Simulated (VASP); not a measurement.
# GaGe (F-43m) in VASP: a series of runs

The runs below take GaGe through relaxation of cell and atoms, with PBEsol.

Program: VASP 6.6.1. These are calculated values, not measurements. Logs are shortened: lines on timing, memory, paths and dates and some standing lists are left out, and cuts for length are marked.

## Step 1: The cell of the first run

Symmetry: F-43m, No. 216, cubic system. The conventional cell has a = 5.796 Å, b = 5.796 Å, c = 5.796 Å, α = 90.00°, β = 90.00°, γ = 90.00°. Within 3.3 Å of Ge (site symmetry -43m) lie 4 Ga at 2.51 Å. Ga (site symmetry -43m) has 4 Ge at 2.51 Å within 3.3 Å.

## Step 2: Relaxation of cell and atoms, PBEsol, target pressure 10 GPa, at which the enthalpy is minimised

Input file INCAR:

```
ALGO = Normal
EDIFF = 1E-7
EDIFFG = -0.02
ENCUT = 500
GGA = PS
GGA_COMPAT = False
IBRION = 2
ISIF = 3
ISMEAR = -1
LASPH = True
LCHARG = False
LREAL = False
LWAVE = False
NELM = 120
NELMIN = 4
NSW = 80
PREC = Accurate
PSTRESS = 100.0
SIGMA = 0.05
```

Input file KPOINTS:

```
k-points
0
Gamma
  8 8 8
```

Input file POSCAR:

```
GaGe
1.0
    0.0000000000      2.8978440000      2.8978440000
    2.8978440000      0.0000000000      2.8978440000
    2.8978440000      2.8978440000      0.0000000000
Ge Ga
1 1
Direct
    0.0000000000      0.0000000000      0.0000000000
    0.2500000000      0.2500000000      0.2500000000
```

Potentials or basis: VASP PAW PBE potentials, release 64 (Ge_d, Ga_d).

Started as:

```sh
$ cat potpaw_PBE.64/Ge_d/POTCAR potpaw_PBE.64/Ga_d/POTCAR > POTCAR
$ mpirun -np 1 vasp_std > vasp.out
```

OUTCAR:

```text
EDIFF = 1E-7
   EDIFFG = -0.02
   ENCUT = 500
   GGA = PS
   IBRION = 2
   ISIF = 3
   ISMEAR = -1
   LASPH = True
   LREAL = False
   NELM = 120
   NELMIN = 4
   NSW = 80
   PREC = Accurate
   PSTRESS = 100.0

 ion  position               nearest neighbor table
   1  0.000  0.000  0.000-   2 2.51   2 2.51   2 2.51   2 2.51
   2  0.250  0.250  0.250-   1 2.51   1 2.51   1 2.51   1 2.51

  LATTYP: Found a face centered cubic cell.
 ALAT       =     5.7956880000

  Lattice vectors:

 A1 = (   0.0000000000,   2.8978440000,   2.8978440000)
 A2 = (   2.8978440000,   0.0000000000,   2.8978440000)
 A3 = (   2.8978440000,   2.8978440000,   0.0000000000)

Analysis of symmetry for initial positions (statically):
=====================================================================
 Subroutine PRICEL returns:
 Original cell was already a primitive cell.

 Routine SETGRP: Setting up the symmetry group for a
 face centered cubic supercell.

 Subroutine GETGRP returns: Found 24 space group operations
 (whereof 24 operations were pure point group operations)
 out of a pool of 48 trial point group operations.

The static configuration has the point symmetry T_d .

Analysis of symmetry for dynamics (positions and initial velocities):
=====================================================================
 Subroutine PRICEL returns:
 Original cell was already a primitive cell.

 Routine SETGRP: Setting up the symmetry group for a
 face centered cubic supercell.

 Subroutine GETGRP returns: Found 24 space group operations
 (whereof 24 operations were pure point group operations)
 out of a pool of 48 trial point group operations.

The dynamic configuration has the point symmetry T_d .

 Subroutine INISYM returns: Found 24 space group operations
 (whereof 24 operations are pure point group operations),
 and found     1 'primitive' translations

----------------------------------------------------------------------------------------

                                     Primitive cell

  volume of cell :      48.6693

  direct lattice vectors                    reciprocal lattice vectors
     0.000000000  2.897844000  2.897844000    -0.172542069  0.172542069  0.172542069
     2.897844000  0.000000000  2.897844000     0.172542069 -0.172542069  0.172542069
     2.897844000  2.897844000  0.000000000     0.172542069  0.172542069 -0.172542069

  length of vectors
     4.098170286  4.098170286  4.098170286     0.298851630  0.298851630  0.298851630

  position of ions in fractional coordinates (direct lattice)
     0.000000000  0.000000000  0.000000000
     0.250000000  0.250000000  0.250000000

  ion indices of the primitive-cell ions
   primitive index   ion index
                 1           1
                 2           2

----------------------------------------------------------------------------------------

 KPOINTS: k-points

Automatic generation of k-mesh.
 Grid dimensions read from file:
 generate k-points for:    8    8    8

 Generating k-lattice:

  Cartesian coordinates                     Fractional coordinates (reciprocal lattice)
    -0.021567759  0.021567759  0.021567759     0.125000000  0.000000000  0.000000000
     0.021567759 -0.021567759  0.021567759     0.000000000  0.125000000  0.000000000
     0.021567759  0.021567759 -0.021567759     0.000000000  0.000000000  0.125000000

  Length of vectors
     0.037356454  0.037356454  0.037356454

  Shift w.r.t. Gamma in fractional coordinates (k-lattice)
     0.000000000  0.000000000  0.000000000

 Subroutine IBZKPT returns following result:
 ===========================================

 Found     29 irreducible k-points:

 Following reciprocal coordinates:
            Coordinates               Weight
  0.000000  0.000000  0.000000      1.000000
  0.125000  0.000000  0.000000      8.000000
  0.250000  0.000000  0.000000      8.000000
  0.375000  0.000000  0.000000      8.000000
  0.500000  0.000000  0.000000      4.000000
  0.125000  0.125000  0.000000      6.000000
[... 16 lines left out ...]
  0.500000  0.250000  0.125000     48.000000
 -0.375000  0.250000  0.125000     24.000000
 [... further k-points ...]
   k-points           NKPTS =     29   k-points in BZ     NKDIM =     29   number of bands    NBANDS=     17
   number of dos      NEDOS =    301   number of ions     NIONS =      2
   total plane-waves  NPLWV =  27000
   dimension x,y,z NGX =    30 NGY =   30 NGZ =   30
   dimension x,y,z NGXF=    60 NGYF=   60 NGZF=   60
   ions per type =               1   1
   NGX,Y,Z   is equivalent  to a cutoff of  12.17, 12.17, 12.17 a.u.
   NGXF,Y,Z  is equivalent  to a cutoff of  24.34, 24.34, 24.34 a.u.
 SYSTEM =  unknown system
   PREC   = accura    normal or accurate (medium, high low for compatibility)
   ISTART =      0    job   : 0-new  1-cont  2-samecut
   ICHARG =      2    charge: 1-file 2-atom 10-const
   ISPIN  =      1    spin polarized calculation?
   LNONCOLLINEAR =      F non collinear calculations
   LSORBIT =      F    spin-orbit coupling
   LASPH  =      T    aspherical Exc in radial PAW
   ENCUT  =  500.0 eV  36.75 Ry    6.06 a.u.   7.47  7.47  7.47*2*pi/ulx,y,z
   NELM   =    120;   NELMIN=  4; NELMDL= -5     # of ELM steps
   EDIFF  = 0.1E-06   stopping-criterion for ELM
   LREAL  =      F    real-space projection
   EDIFFG = -.2E-01   stopping-criterion for IOM
   NSW    =     80    number of steps for IOM
   IBRION =      2    ionic relax: 0-MD 1-quasi-New 2-CG
   NFREE  =      1    steps in history (QN), initial steepest desc. (CG)
   ISIF   =      3    stress and relaxation
   ISYM   =      2    0-nonsym 1-usesym 2-fastsym
   POTIM  = 0.5000    time-step for ionic-motion
   TEBEG  =    0.0;   TEEND  =   0.0 temperature during run
   PSTRESS=  100.0 pullay stress
   NELECT =      27.0000    total number of electrons
   NUPDOWN=      -1.0000    fix difference up-down
   EMIN   =  10.00;   EMAX   =-10.00  energy-range for DOS
   EFERMI =   0.00;   METHOD = LEGACY
   ISMEAR =    -1;   SIGMA  =   0.05  broadening in eV -4-tet -1-fermi 0-gaus
   EFERMI_NEDOS =   21; number of points for ismear=-14 and -15
   IALGO  =     38    algorithm
   IMIX   =      4    mixing-type and parameters
     AMIX     =   0.40;   BMIX     =  1.00
     AMIX_MAG =   1.60;   BMIX_MAG =  1.00
  volume/ion in A,a.u.               =      24.33       164.22
  Fermi-wavevector in a.u.,A,eV,Ry     =   1.345172  2.542006 24.619567  1.809487
  Thomas-Fermi vector in A             =   2.473106
   LORBIT       =      0    0 simple, 1 ext, 2 COOP (PROOUT), +10 PAW based schemes
   GGA     = PS    functional components
   LHFCALC =     F    Hartree Fock is set to
   AEXX    =    0.0000 exact exchange contribution
   IVDW    =     0    specifies the selected vdW correction
   LEPSILON=     F    determine dielectric tensor
   LRPA    =     F    only Hartree local field effects (RPA)
 conjugate gradient relaxation of ions
 non-spin polarized calculation
  energy-cutoff  :      500.00
  volume of cell :       48.67
 maximum number of plane-waves:      1254
 NGX is ok and might be reduce to    30

--------------------------------------- Ionic step        1  -------------------------------------------

 number of electron      26.9999991 magnetization

 Free energy of the ion-electron system (eV)
  ---------------------------------------------------
  ext. energy  EPLUGINS =         0.00000000
  ---------------------------------------------------
  free energy    TOTEN  =        -7.89956946 eV

  energy without entropy =       -7.89105204  energy(sigma->0) =       -7.89531075

 E-fermi :   2.9228     XC(G=0):  -9.7394

 val. band max:        2.6815875101   @ k =   0.2500   0.2500   0.0000
 cond. band min:       2.9619576186   @ k =  -0.1250   0.1250   0.0000
 fundamental gap:      0.2803701084
 Fermi energy:         2.9227870291

 k-point     1 :       0.0000    0.0000    0.0000
  band No.  band energies     occupation
      1     -20.9628      2.00000
      2     -20.9628      2.00000
      3     -20.9628      2.00000
      4     -20.9431      2.00000
      5     -20.9431      2.00000
      6     -11.3788      2.00000
[... 9 lines left out ...]
     16       7.2783      0.00000
     17       7.2783      0.00000

 k-point     2 :       0.1250    0.0000    0.0000
  band No.  band energies     occupation
      1     -20.9628      2.00000
      2     -20.9624      2.00000
      3     -20.9624      2.00000
      4     -20.9430      2.00000
      5     -20.9430      2.00000
      6     -11.3829      2.00000
[... 9 lines left out ...]
     16       7.6876      0.00000
     17       7.6966      0.00000

 k-point     3 :       0.2500    0.0000    0.0000
  band No.  band energies     occupation
      1     -20.9628      2.00000
      2     -20.9615      2.00000
      3     -20.9615      2.00000
      4     -20.9427      2.00000
      5     -20.9427      2.00000
      6     -11.3926      2.00000
[... 512 lines left out ...]
  FORCE on cell =-STRESS in cart. coord.  units (eV):
  Direction    XX          YY          ZZ          XY          YZ          ZX
  --------------------------------------------------------------------------------------
  -------------------------------------------------------------------------------------
  Total        2.4794036      2.4794036      2.4794036      0.0000000      0.0000000      0.0000000
  in kB       97.7097846     97.7097846     97.7097846      0.0000000      0.0000000      0.0000000
  external PRESSURE =      -2.2902154 kB  Pullay stress =     100.0000000 kB

 VOLUME and BASIS-vectors are now :
 -----------------------------------------------------------------------------
  energy-cutoff  :      500.00
  volume of cell :       40.66
      direct lattice vectors                 reciprocal lattice vectors
     0.000000000  2.729165785  2.729165785    -0.183206166  0.183206166  0.183206166
     2.729165785 -0.000000000  2.729165785     0.183206166 -0.183206166  0.183206166
     2.729165785  2.729165785 -0.000000000     0.183206166  0.183206166 -0.183206166

 POSITION                                       TOTAL-FORCE (eV/Angst)
 -----------------------------------------------------------------------------------
      0.00000      0.00000      0.00000         0.000000      0.000000      0.000000
      1.36458      1.36458      1.36458        -0.000000     -0.000000     -0.000000
 -----------------------------------------------------------------------------------
    total drift:                                0.000001      0.000001      0.000001

  FREE ENERGIE OF THE ION-ELECTRON SYSTEM (eV)
  ---------------------------------------------------
  free  energy   TOTEN  =        -7.7626070798 eV

  energy  without entropy=       -7.7530203785  energy(sigma->0) =       -7.75781373

  enthalpy is  TOTEN    =        -5.2250888705 eV   P V=        2.5375182093

--------------------------------------- Ionic step        4  -------------------------------------------

 number of electron      26.9999978 magnetization

 Free energy of the ion-electron system (eV)
  ---------------------------------------------------
  ext. energy  EPLUGINS =         0.00000000
  ---------------------------------------------------
  free energy    TOTEN  =        -7.75324661 eV

  energy without entropy =       -7.74365095  energy(sigma->0) =       -7.74844878

 E-fermi :   4.4104     XC(G=0): -10.6109

 val. band max:        4.3883814337   @ k =  -0.1250   0.1250   0.0000
 cond. band min:       4.4191482315   @ k =   0.3750   0.1250   0.0000
 fundamental gap:      0.0307667979
 Fermi energy:         4.4104286714

 k-point     1 :       0.0000    0.0000    0.0000
  band No.  band energies     occupation
      1     -19.5059      2.00000
      2     -19.5059      2.00000
      3     -19.5059      2.00000
      4     -19.4714      2.00000
      5     -19.4714      2.00000
      6     -10.0741      2.00000
[... 9 lines left out ...]
     16       9.1650      0.00000
     17       9.1650      0.00000

 k-point     2 :       0.1250    0.0000    0.0000
  band No.  band energies     occupation
      1     -19.5059      2.00000
      2     -19.5051      2.00000
      3     -19.5051      2.00000
      4     -19.4712      2.00000
      5     -19.4712      2.00000
      6     -10.0828      2.00000
[... 9 lines left out ...]
     16       9.6808      0.00000
     17       9.6808      0.00000

 k-point     3 :       0.2500    0.0000    0.0000
  band No.  band energies     occupation
      1     -19.5059      2.00000
      2     -19.5034      2.00000
      3     -19.5034      2.00000
      4     -19.4705      2.00000
      5     -19.4705      2.00000
      6     -10.1032      2.00000
[... 436 lines left out ...]
  FORCE on cell =-STRESS in cart. coord.  units (eV):
  Direction    XX          YY          ZZ          XY          YZ          ZX
  --------------------------------------------------------------------------------------
  -------------------------------------------------------------------------------------
  Total        2.5642584      2.5642584      2.5642584      0.0000000      0.0000000      0.0000000
  in kB      101.4294629    101.4294629    101.4294629      0.0000000      0.0000000      0.0000000
  external PRESSURE =       1.4294629 kB  Pullay stress =     100.0000000 kB

 VOLUME and BASIS-vectors are now :
 -----------------------------------------------------------------------------
  energy-cutoff  :      500.00
  volume of cell :       40.50
      direct lattice vectors                 reciprocal lattice vectors
     0.000000000  2.725792220  2.725792220    -0.183432910  0.183432910  0.183432910
     2.725792220 -0.000000000  2.725792220     0.183432910 -0.183432910  0.183432910
     2.725792220  2.725792220 -0.000000000     0.183432910  0.183432910 -0.183432910

 POSITION                                       TOTAL-FORCE (eV/Angst)
 -----------------------------------------------------------------------------------
      5.45158      2.72579      2.72579        -0.000000     -0.000000     -0.000000
      1.36290      1.36290      1.36290         0.000000      0.000000      0.000000
 -----------------------------------------------------------------------------------
    total drift:                                0.000001      0.000001      0.000001

  FREE ENERGIE OF THE ION-ELECTRON SYSTEM (eV)
  ---------------------------------------------------
  free  energy   TOTEN  =        -7.7532466134 eV

  energy  without entropy=       -7.7436509544  energy(sigma->0) =       -7.74844878

  enthalpy is  TOTEN    =        -5.2251267780 eV   P V=        2.5281198354

 reached required accuracy - stopping structural energy minimisation
```

It took 61 s on 1 thread of Intel Xeon (Emerald Rapids), shared host; peak memory 0.19 GiB.

Results:

```
Free energy                                                : -7.7532 eV
Relaxed volume                                             : 20.25 Å³/atom
Relaxed cell                                               : a = 3.855 Å, b = 3.855 Å, c = 3.855 Å, α = 60.00°, β = 60.00°, γ = 60.00°
Space group after relaxing (to 0.1 Å)                      : F-43m (No. 216)
Energy change on relaxing (the run minimises the enthalpy) : +73.2 meV/atom
Ionic steps                                                : 4
Pressure after relaxing                                    : 10.1 GPa
Band gap on the k mesh                                     : zero (an odd number of electrons rules out a gap without spin polarisation)
```

Step by step:
```csv
step,energy change (eV),largest force (eV/Å),pressure (GPa),volume (Å³)
1,0.0000,0.0000,-2.45,48.67
2,0.5422,0.0000,22.92,36.53
3,0.1370,0.0000,9.77,40.66
4,0.1463,0.0000,10.14,40.50
```

Final structure:
```xyz
2
Lattice="0.0000 2.7258 2.7258 2.7258 0.0000 2.7258 2.7258 2.7258 0.0000" Properties=species:S:1:pos:R:3 pbc="T T T"
Ge    5.4516    2.7258    2.7258
Ga    1.3629    1.3629    1.3629
```

Levels at points of the mesh, in eV from the Fermi level:
```csv
k point,band 12,band 13,band 14,band 15,band 16,band 17
"(0.00, 0.00, 0.00)",2.09,2.09,2.09,3.93,4.75,4.75
"(0.50, 0.00, 0.00)",-6.09,0.46,0.46,2.97,5.73,5.73
"(0.50, 0.50, 0.00)",-6.33,-1.57,-1.57,2.30,2.52,12.86
```

Caveat: the cell is relaxed towards a set pressure, so the run minimises the enthalpy, not the energy; the volume moved by over 15 % at a fixed basis, so the end points are rough; the PAW data sets were made with another functional, which shifts forces and pressure a little; an odd number of electrons without spin polarisation forces a metal; a magnetic or distorted state may lie lower.

(Part 1 of 2 ends here.)

The gap in the log of VASP goes by the Fermi energy; the results here count the filled bands.